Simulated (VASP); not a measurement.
**Al2Zn: single point with LDA**

Crystal: Al2Zn.

```
CELL_PARAMETERS angstrom
2.98382 0.00000 0.00000
-1.49191 2.58406 0.00000
0.00000 0.00000 5.88259
ATOMIC_POSITIONS crystal
Al 0.33333 0.66667 0.31602
Al 0.66667 0.33333 0.68398
Zn 0.00000 0.00000 0.00000
```

This cell differs from its parent crystal: atoms shifted along a free coordinate, c/a of the conventional cell at fixed volume 1.9715.

| Item | Value |
| --- | --- |
| Program | VASP 6.6.1 |
| Task | single point |
| Functional | LDA |
| Potentials or basis | VASP PAW LDA potentials, release 64 (Al, Zn) |
| Cutoff | 520 eV |
| k mesh | 18 × 18 × 6 |
| Occupations | gaussian, width 0.15 eV |
| Spin | no spin polarisation |
| Dipole correction | no |
| Further INCAR settings | ALGO = Fast; EDIFF = 1e-06; NBANDS = 16 |

* Pressure: 3.9 GPa
* Largest force: 0.726 eV/Å
* Band gap on the k mesh: zero (bands 9 and 10 overlap by 7.31 eV)

Forces in eV/Å, atoms in the order of the input:
```
Al   0.000  0.000  0.726
Al   0.000  0.000 -0.726
Zn   0.000  0.000  0.000
```

Stress tensor (GPa, compression positive):
```
1.72 0.00 0.00
0.00 1.72 0.00
0.00 0.00 8.29
```

Levels at points of the mesh, in eV from the Fermi level:
```csv
k point,band 6,band 7,band 8,band 9,band 10,band 11,band 12,band 13
"(0.00, 0.00, 0.00)",-8.02,-7.33,-6.65,4.76,6.18,8.78,8.78,9.14
"(0.50, 0.00, 0.00)",-5.84,-5.35,-2.52,-1.77,-1.21,-0.33,3.91,5.97
"(0.00, 0.00, 0.50)",-8.02,-8.02,-2.67,-0.63,9.27,9.27,9.78,9.78
"(0.50, 0.00, 0.50)",-4.86,-4.76,-4.48,-4.33,2.43,3.49,4.00,4.85
```

Run time: 63 s on 1 thread of Intel Xeon 8481C, with other jobs on the host, peak memory 0.26 GiB.

Caveat: the stress differs along the axes, from 2 to 8 GPa.
